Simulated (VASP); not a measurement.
# AlGaN2 in VASP: notebook, part 2 of 2

VASP 6.6.1. The steps go on from the part before.

## (3) Single point, r2SCAN

File POSCAR:

```
AlGaN2
1.0
    3.1385264203      0.0000000000      0.0000000000
    0.0000000000      3.1385264203      0.0000000000
    0.0000000000      0.0000000000      4.6876981322
Al Ga N
1 1 2
Direct
    0.5000000000      0.5000000000      0.5000000000
    0.0000000000      0.0000000000      0.0000000000
    0.5000000000      0.0000000000      0.7398385191
    0.0000000000      0.5000000000      0.2601614809
```

File INCAR.step1:

```
SYSTEM = AlGaN2
PREC = Accurate
ENCUT = 520
ISMEAR = 0
SIGMA = 0.02
LREAL = .FALSE.
LASPH = .TRUE.
NELM = 60
NBANDS = 21
GGA = PE
ALGO = Normal
EDIFF = 1E-4
LWAVE = .TRUE.
LCHARG = .FALSE.
```

File INCAR.step2:

```
SYSTEM = AlGaN2
PREC = Accurate
ENCUT = 520
EDIFF = 1E-6
ISMEAR = 0
SIGMA = 0.02
LREAL = .FALSE.
LASPH = .TRUE.
NELM = 60
ALGO = Normal
ISIF = 2
LWAVE = .FALSE.
LCHARG = .FALSE.
METAGGA = R2SCAN
LMIXTAU = .TRUE.
NBANDS = 21
ISTART = 1
```

File KPOINTS:

```
regular mesh
0
G
  8 8 6
  0 0 0
```

Potentials or basis: VASP PAW PBE potentials, release 64 (Al, Ga_d, N).

Started as:

```sh
> cat potpaw_PBE.64/Al/POTCAR potpaw_PBE.64/Ga_d/POTCAR potpaw_PBE.64/N/POTCAR > POTCAR
> cp INCAR.step1 INCAR
> mpirun -np 1 vasp_std > vasp.out
> cp INCAR.step2 INCAR
> mpirun -np 1 vasp_std > vasp.out
```

OUTCAR:

```text
SYSTEM = AlGaN2
   PREC = Accurate
   ENCUT = 520
   EDIFF = 1E-6
   ISMEAR = 0
   LREAL = .FALSE.
   LASPH = .TRUE.
   NELM = 60
   ISIF = 2
   METAGGA = R2SCAN
   ISTART = 1

 ion  position               nearest neighbor table
   1  0.500  0.500  0.500-   3 1.93   4 1.93   3 1.93   4 1.93
   2  0.000  0.000  0.000-   3 1.99   4 1.99   4 1.99   3 1.99
   3  0.500  0.000  0.740-   1 1.93   1 1.93   2 1.99   2 1.99
   4  0.000  0.500  0.260-   1 1.93   1 1.93   2 1.99   2 1.99

  LATTYP: Found a simple tetragonal cell.
[... 768 lines left out ...]
     20      17.4782      0.00000
     21      17.7616      0.00000

 [... further k-points ...]
[... 5 lines left out ...]
  --------------------------------------------------------------------------------------
  -------------------------------------------------------------------------------------
  Total       -2.1084678     -2.1084678     -4.7532549      0.0000000      0.0000000      0.0000000
  in kB      -73.1587610    -73.1587610   -164.9265112      0.0000000      0.0000000      0.0000000
  external PRESSURE =    -103.7480111 kB  Pullay stress =       0.0000000 kB

 VOLUME and BASIS-vectors are now :
 -----------------------------------------------------------------------------
  energy-cutoff  :      520.00
  volume of cell :       46.18
      direct lattice vectors                 reciprocal lattice vectors
     3.138526420  0.000000000  0.000000000     0.318620864  0.000000000  0.000000000
     0.000000000  3.138526420  0.000000000     0.000000000  0.318620864  0.000000000
     0.000000000  0.000000000  4.687698132     0.000000000  0.000000000  0.213324316

 POSITION                                       TOTAL-FORCE (eV/Angst)
 -----------------------------------------------------------------------------------
      1.56926      1.56926      2.34385        -0.000000     -0.000000      0.000000
      0.00000      0.00000      0.00000        -0.000000      0.000000      0.000000
      1.56926      0.00000      3.46814         0.000000      0.000000     -0.084677
      0.00000      1.56926      1.21956        -0.000000      0.000000      0.084677
 -----------------------------------------------------------------------------------
    total drift:                                0.000000      0.000000     -0.000000

  FREE ENERGIE OF THE ION-ELECTRON SYSTEM (eV)
  ---------------------------------------------------
  free  energy   TOTEN  =       -40.9428005786 eV

  energy  without entropy=      -40.9428005786  energy(sigma->0) =      -40.94280058
```

OSZICAR.step1:

```text
N       E                     dE             d eps       ncg     rms          rms(c)
DAV:   1     0.175141751032E+03    0.17514E+03   -0.12966E+04  2799   0.179E+03
DAV:   2    -0.926568959429E+01   -0.18441E+03   -0.17198E+03  2782   0.416E+02
DAV:   3    -0.305825125090E+02   -0.21317E+02   -0.21055E+02  3001   0.109E+02
DAV:   4    -0.312173050788E+02   -0.63479E+00   -0.63348E+00  2956   0.205E+01
DAV:   5    -0.312309648969E+02   -0.13660E-01   -0.13659E-01  2988   0.288E+00    0.113E+01
DAV:   6    -0.268819846745E+02    0.43490E+01   -0.14231E+01  3921   0.475E+01    0.377E+00
DAV:   7    -0.269402678987E+02   -0.58283E-01   -0.10397E+00  2595   0.882E+00    0.273E+00
DAV:   8    -0.269421733337E+02   -0.19054E-02   -0.20022E-01  3284   0.486E+00    0.128E+00
DAV:   9    -0.269229091674E+02    0.19264E-01   -0.48719E-02  3552   0.330E+00    0.486E-01
DAV:  10    -0.269228141424E+02    0.95025E-04   -0.73959E-03  2873   0.596E-01    0.113E-01
DAV:  11    -0.269230043003E+02   -0.19016E-03   -0.51691E-04  3291   0.297E-01    0.282E-02
DAV:  12    -0.269230178863E+02   -0.13586E-04   -0.54631E-05  1465   0.903E-02
   1 F= -.26923018E+02 E0= -.26923018E+02  d E =-.209216E-34
```

It took 67 s on 1 thread of Intel Xeon 6975P-C (Granite Rapids), shared host; peak memory 0.2 GiB.

Results:

- Free energy: -40.9428 eV
- Pressure: -10.4 GPa
- Largest force: 0.085 eV/Å
- Band gap on the k mesh: 2.83 eV, direct

Forces on the atoms (eV/Å):
```
Al   0.000  0.000  0.000
Ga   0.000  0.000  0.000
N    0.000  0.000 -0.085
N    0.000  0.000  0.085
```

Stress tensor (GPa, compression positive):
```
 -7.32   0.00   0.00
  0.00  -7.32   0.00
  0.00   0.00 -16.49
```

Caveat: the PAW data sets were made with another functional, which shifts forces and pressure a little. r2SCAN opens gaps a little over a GGA but as a rule still falls short of measured ones.

## (4) Single point, r2SCAN (uniaxial strain along a: +2.0 %, then relaxed in part)

File POSCAR:

```
AlGaN2
1.0
    3.2012969537      0.0000000000      0.0000000000
    0.0000000000      3.1456596842      0.0000000000
    0.0000000000      0.0000000000      4.3683202229
Al Ga N
1 1 2
Direct
    0.5000000000      0.5000000000      0.4988884499
    0.0000000000      0.0000000000     -0.0013568447
    0.5000000000      0.0000000000      0.7399991328
    0.0000000000      0.5000000000      0.2624692620
```

File INCAR.step1:

```
PREC     = Accurate       # precision mode
ENCUT    = 520            # plane-wave cutoff, eV
ISMEAR   = 0              # smearing method
SIGMA    = 0.02           # smearing width, eV
LREAL    = F              # projectors in reciprocal space
LASPH    = T              # aspherical terms in the spheres
NELM     = 80             # most SCF steps
NBANDS   = 21             # bands
GGA      = PE             # functional
ALGO     = Normal         # electronic algorithm
EDIFF    = 1E-4           # SCF threshold, eV
LWAVE    = T              # write WAVECAR
LCHARG   = F              # write CHGCAR
```

File INCAR.step2:

```
PREC     = Accurate       # precision mode
ENCUT    = 520            # plane-wave cutoff, eV
EDIFF    = 1E-6           # SCF threshold, eV
ISMEAR   = 0              # smearing method
SIGMA    = 0.02           # smearing width, eV
LREAL    = F              # projectors in reciprocal space
LASPH    = T              # aspherical terms in the spheres
NELM     = 80             # most SCF steps
ALGO     = Normal         # electronic algorithm
ISIF     = 2              # what is computed and relaxed
LWAVE    = F              # write WAVECAR
LCHARG   = T              # write CHGCAR
METAGGA  = R2SCAN         # meta-GGA
LMIXTAU  = T            
LELF     = T              # ELF
LVHAR    = T            
NBANDS   = 21             # bands
ISTART   = 1
```

File KPOINTS:

```
Automatic mesh
0
Gamma
  8 8 6
```

Started as:

```sh
> cat potpaw_PBE.64/Al/POTCAR potpaw_PBE.64/Ga_d/POTCAR potpaw_PBE.64/N/POTCAR > POTCAR
> cp INCAR.step1 INCAR
> mpirun -np 1 vasp_std > vasp.out
> cp INCAR.step2 INCAR
> mpirun -np 1 vasp_std > vasp.out
```

Wall time 2.5 min (1 thread of Intel Xeon Platinum 8375C at 2.90GHz (Ice Lake), shared host); peak memory 0.23 GiB.

The run converged. Its results:

- Free energy: -41.0589 eV
- Pressure: -1.7 GPa
- Largest force: 0.095 eV/Å
- Band gap on the k mesh: 3.26 eV, direct

Forces in eV/Å, atoms in the order of the input:
```
Al   0.000  0.000  0.000
Ga   0.000  0.000 -0.011
N    0.000  0.000 -0.084
N    0.000  0.000  0.095
```

Stress tensor (GPa, compression positive):
```
-5.78  0.00  0.00
 0.00  0.27  0.00
 0.00  0.00  0.40
```

Levels at points of the mesh, in eV from the valence-band top:
```tsv
k point	band 10	band 11	band 12	band 13	band 14	band 15	band 16	band 17
(0.00, 0.00, 0.00)	-2.40	-0.19	-0.12	0.00	3.26	3.96	8.04	11.79
(0.50, 0.00, 0.00)	-2.93	-2.83	-1.10	-0.72	7.67	7.73	8.59	9.05
(0.00, 0.50, 0.00)	-2.86	-2.78	-1.22	-0.88	7.54	7.69	8.41	8.79
(0.50, 0.50, 0.00)	-2.30	-2.27	-2.26	-2.24	3.84	3.85	7.06	9.56
(0.00, 0.00, 0.50)	-1.81	-1.63	-1.20	-0.99	5.77	5.97	8.54	9.83
(0.50, 0.00, 0.50)	-1.08	-0.85	-0.59	-0.51	5.79	7.25	9.90	10.19
(0.00, 0.50, 0.50)	-1.20	-0.87	-0.74	-0.55	5.61	7.10	9.93	10.16
(0.50, 0.50, 0.50)	-4.02	-3.35	-3.25	-3.25	6.85	6.90	9.51	11.55
```

Caveat: the cell differs from its parent crystal (uniaxial strain along a: +2.0 %, then relaxed in part); the PAW data sets were made with another functional, which shifts forces and pressure a little.
